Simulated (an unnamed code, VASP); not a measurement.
Li7Bi in VASP and in the unnamed code

```
CELL_PARAMETERS angstrom
0.00575 4.33696 4.31001
4.28255 0.01644 4.29929
4.29932 4.34293 -0.00018
ATOMIC_POSITIONS crystal
Li 0.49875 0.00465 0.00082
Li 0.99536 0.50136 0.50476
Li 0.00871 0.50566 0.99238
Li 0.49311 0.99263 0.50742
Li 0.00641 0.99397 0.50620
Li 0.49440 0.50489 0.99318
Li 0.51272 0.48869 0.48237
Bi 0.99054 0.00815 0.01287
```

Change from the starting cell: cell x1, atoms moved at random (sigma 0.05 Å) and cell strained at random (1.5 %), then relaxed without symmetry.

Alike in both runs: functional PBE; k mesh 4 × 4 × 4; occupations gaussian, width 0.2 eV; no spin polarisation.

The unnamed code relaxed the structure, and its values are those at the end. VASP's run is a single point on that final structure, the one shown.

|  | VASP | unnamed code |
| --- | --- | --- |
| version | VASP 6.6.1 | unnamed code |
| potentials or method | VASP PAW PBE potentials, release 64 (Li_sv, Bi_d) | scalar-relativistic, plane waves, PAW |
| plane-wave cutoff (eV) | 520 | 420 |
| valence electrons in the cell | 36 | 36 |

```csv
,VASP,unnamed code,unnamed code less VASP
gap on the k mesh at the Fermi level (eV),none,none,-
rms of the force components (eV/Å),0.006,0.006,-0.0003
```

A gap of «none» marks a metal or a gap that the smearing closes.

Spin-orbit coupling is off throughout. Noted on VASP's run: the cutoff is under 1.25 times that of the potentials, so the pressure is a little rough.

Run times:

|  | VASP | unnamed code |
| --- | --- | --- |
| wall time | not given | 102 s |
| run on | 1 core | 1 thread |
| processor | Intel Xeon 8259CL | Arm Neoverse V2 |
| launch command | `mpirun -np 1 vasp_std > vasp.out` | `dft run input.yaml --threads 1 --pin off --max-ram 2048MiB --backend cpu --events-out ev --progress --plain --runs-dir out` |

Each time is that of a single run on a shared host, so it is rough. The unnamed code's time covers its whole relaxation, of 8 steps. The unnamed code was a development build. These times show the scale of the cost.
